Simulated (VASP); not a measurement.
Here is a VASP 6.6.1 calculation.

File INCAR:

```
PREC     = Accurate       # precision mode
ENCUT    = 500            # plane-wave cutoff, eV
EDIFF    = 1E-7           # SCF threshold, eV
ISMEAR   = -1             # smearing method
SIGMA    = 0.1            # smearing width, eV
LREAL    = False          # projectors in reciprocal space
LASPH    = True           # aspherical terms in the spheres
NELM     = 120            # most SCF steps
ALGO     = Normal         # electronic algorithm
ISIF     = 3              # what is computed and relaxed
LWAVE    = False          # write WAVECAR
LCHARG   = False          # write CHGCAR
GGA      = PS             # functional
IBRION   = 2              # ionic algorithm
NSW      = 60             # ionic steps
EDIFFG   = -0.005         # ionic threshold
GGA_COMPAT= False        
NELMIN   = 4
```

Contents of KPOINTS:

```
Automatic mesh
0
Gamma
  13 13 13
```

The input POSCAR:

```
HfSi
1.0
    0.0000000000      2.6654685845      2.6654685845
    2.6654685845      0.0000000000      2.6654685845
    2.6654685845      2.6654685845      0.0000000000
Hf Si
1 1
Direct
    0.0000000000      0.0000000000      0.0000000000
    0.5000000000      0.5000000000      0.5000000000
```

Potentials or basis: VASP PAW PBE potentials, release 64 (Hf_pv, Si).

Launch:

```console
$ cat potpaw_PBE.64/Hf_pv/POTCAR potpaw_PBE.64/Si/POTCAR > POTCAR
$ mpirun -np 1 vasp_std > vasp.out
```

Problem. What does it give for the relaxed cell?

Solution. a = 3.747 Å, b = 3.747 Å, c = 3.747 Å, α = 60.00°, β = 60.00°, γ = 60.00°.

Problem. Predict the relaxed volume.

Solution. 18.59 Å³/atom.

Problem. Estimate the band gap on the k mesh.

Solution. Zero (bands 7 and 8 overlap by 0.43 eV).

Step by step:
```tsv
step	energy change (eV)	largest force (eV/Å)	pressure (GPa)	volume (Å³)
1	0.0000	0.0000	-2.26	37.87
2	0.0013	0.0000	2.69	36.43
3	-0.0050	0.0000	0.00	37.18
```

Caveat: the PAW data sets were made with another functional, which shifts forces and pressure a little; spin-orbit coupling is left out, which moves the levels of the heavy elements.

Timing: the PBEsol cell relaxation behind this (2 atoms in its input) took 47 s of wall time on one MPI rank of AMD EPYC 9R45 (Zen 5). The host was shared with other jobs.
